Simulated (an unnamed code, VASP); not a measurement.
One calculation of MgI2, two programs

POSCAR

```
MgI2
1.0
    4.1400000000      0.0000000000      0.0000000000
   -2.0700000000      3.5853451717      0.0000000000
    0.0000000000      0.0000000000      6.8800000000
Mg I
1 2
Direct
    0.0333333333      0.0166666667     -0.0125000000
    0.3000000000      0.6500000000      0.2625000000
    0.6666666667      0.3333333333      0.7500000000
```

Contents of INCAR.step1:

```
  ALGO = Normal
  EDIFF = 1E-4
  ENCUT = 520
  GGA = PE
  ISMEAR = -1
  LASPH = T
  LCHARG = F
  LREAL = F
  LWAVE = T
  NBANDS = 15
  NELM = 80
  PREC = Accurate
  SIGMA = 0.03
```

The input INCAR.step2:

```
  ALGO = Normal
  EDIFF = 1E-8
  ENCUT = 520
  ISIF = 2
  ISMEAR = -1
  ISTART = 1
  LASPH = T
  LCHARG = F
  LEFG = T
  LMIXTAU = T
  LREAL = F
  LWAVE = F
  METAGGA = R2SCAN
  NBANDS = 15
  NELM = 80
  PREC = Accurate
  SIGMA = 0.03
```

KPOINTS

```
k-points
0
Gamma
  7 7 4
```

Input for the unnamed code:

```yaml
crystal:
  lattice:
    - [4.14, 0.0, 0.0]
    - [-2.07, 3.5853451717, 0.0]
    - [0.0, 0.0, 6.88]
  atoms:
    - { symbol: Mg, position: [0.0333333333, 0.0166666667, -0.0125] }
    - { symbol: I, position: [0.3, 0.65, 0.2625] }
    - { symbol: I, position: [0.6666666667, 0.3333333333, 0.75] }
kpoints:
  mp_grid: { grid: [7, 7, 4] }
scf:
  occupations: { method: fermi_dirac, width: 0.03 }
hamiltonian:
  xc: r2scan
  pseudopotentials: { kind: paw }
output:
  forces: true
  stress: true
  eigenvalues: true
  efg: { contact_densities: true }
  populations: true
```

Change from the starting cell: shortest bond scaled by 1.1, PAW files.

Alike in both runs: task electric field gradients; functional r2SCAN; k mesh 7 × 7 × 4; occupations fermi-dirac, width 0.03 eV; no spin polarisation.

|  | VASP | unnamed code |
| --- | --- | --- |
| version | VASP 6.6.1 | unnamed code |
| potentials or method | VASP PAW PBE potentials, release 64 (Mg, I) | PAW with the unnamed code's default frozen-core files, scalar-relativistic |
| plane-wave cutoff (eV) | 520 | 500 |
| valence electrons in the cell | 16 | 44 |

The unnamed code gave:

* gap on the k mesh at the Fermi level (eV): 3.66
* pressure (GPa): 0.0
* traceless stress, the component that is largest in VASP (GPa): -0.98
* rms of the force components (eV/Å): 0.354
* size of Vzz on the site where it differs most (V/Å²): 85.5

Problem. Which values does VASP return?

Solution. gap on the k mesh at the Fermi level (eV): 3.62; pressure (GPa): -0.1; traceless stress, the component that is largest in VASP (GPa): -0.98; rms of the force components (eV/Å): 0.357; size of Vzz on the site where it differs most (V/Å²): 82.6.

VASP's potentials were made for PBE, not for r2SCAN. Atom by atom the forces differ by 0.009 eV/Å (rms over components). VASP's potentials hold 16 valence electrons a cell and the unnamed code's 44, so a difference there can come from the potentials and not from the codes.

Neither program's run includes spin-orbit coupling.

Cost of the runs:

- unnamed code: 24 s of wall time on 1 thread of an Intel Xeon Platinum 8488C (Sapphire Rapids), started by `dft run input.yaml --threads 1 --pin off --max-ram 3072MiB --backend cpu --events-out ev --progress --plain --runs-dir out`.

Each run was timed once on a host shared with other jobs, which can slow it. A time includes anything else that the run computed. The unnamed code was a development build. These times show the scale of the cost.
